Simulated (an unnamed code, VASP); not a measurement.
## Two plane-wave programs on GaN

```
Ga N
1.0
     3.23341    0.00000    0.00000
    -1.61670    2.80021    0.00000
     0.00000    0.00000   22.78000
Ga N
1 1
Direct
  0.33333 0.66667 0.33946
  0.66667 0.33333 0.33963
```

Alike in both runs: task single point; functional PBE; dispersion D3(BJ); k mesh 12 × 12 × 1; occupations gaussian, width 0.04 eV; no spin polarisation.

|  | VASP | unnamed code |
| --- | --- | --- |
| version | VASP 6.6.1 | unnamed code |
| potentials or method | VASP PAW PBE potentials, release 64 (Ga_d, N), cutoff 520 eV | scalar-relativistic, plane waves, PAW |
| valence electrons in the cell | 18 | 18 |

VASP gave:

| Quantity | Value |
| --- | --- |
| gap on the k mesh at the Fermi level (eV) | 2.04 |
| least direct gap on the mesh (eV) | 2.39 |
| rms of the force components (eV/Å) | 0.008 |

Task: Estimate the unnamed code's values.

Result: gap on the k mesh at the Fermi level (eV): 2.04; least direct gap on the mesh (eV): 2.38; rms of the force components (eV/Å): 0.008.

Atom by atom the forces differ by 0.000 eV/Å (rms over components). The unnamed code's warnings: xc potential rough in thin density.

Cost of the runs:

- unnamed code: 4.5 s of wall time on 2 threads of an Intel Xeon Platinum 8488C (Sapphire Rapids), started by `dft run input.yaml --threads 2 --pin off --max-ram 5120MiB --backend cpu --events-out ev --progress --plain --runs-dir out`.

Each run was timed once on a shared host, so it is rough. A run may also have computed things that aren't shown. The unnamed code was a development build. These times show the scale of the cost.
